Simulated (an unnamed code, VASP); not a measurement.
One calculation of Nb3GaSe2, two programs

```
CELL_PARAMETERS angstrom
3.41591 0.00000 0.00000
0.00000 3.41591 0.00000
0.00000 0.00000 10.01298
ATOMIC_POSITIONS crystal
Nb 0.00000 0.00000 0.65965
Nb 0.00000 0.00000 0.34035
Nb 0.50000 0.50000 0.50000
Ga 0.00000 0.00000 0.00000
Se 0.50000 0.50000 0.78055
Se 0.50000 0.50000 0.21945
```

Change from the starting cell: species swapped into the Er2Mg3Ru type (P4/mmm, No. 123).

Alike in both runs: functional PBE; k mesh 12 × 12 × 4; occupations gaussian, width 0.1 eV; no spin polarisation.

The unnamed code relaxed the structure, and its values are those at the end. VASP's run is a single point on that final structure, the one shown.

```csv
,VASP,unnamed code
version,VASP 6.6.1,unnamed code
potentials or method,"VASP PAW PBE potentials, release 64 (Nb_sv, Ga_d, Se)","scalar-relativistic, plane waves, PAW"
plane-wave cutoff (eV),520,420
valence electrons in the cell,64,84
```

|  | VASP | unnamed code | unnamed code less VASP |
| --- | --- | --- | --- |
| gap on the k mesh at the Fermi level (eV) | none | none | - |
| pressure (GPa) | -0.1 | 0.0 | +0.12 |

A gap of «none» marks a metal or a gap that the smearing closes. VASP's potentials hold 64 valence electrons a cell and the unnamed code's 84, so a difference there can come from the potentials and not from the codes.

Time and hardware:

- unnamed code: 6.1 min of wall time on 1 thread of an AMD EPYC (Zen 3), started by `dft run input.yaml --threads 1 --pin off --max-ram 2560MiB --backend cpu --events-out ev --progress --plain --runs-dir out`.

Each run was timed once on a host shared with other jobs, which can slow it. The unnamed code's time covers its whole relaxation, of 6 steps. The unnamed code was a development build.
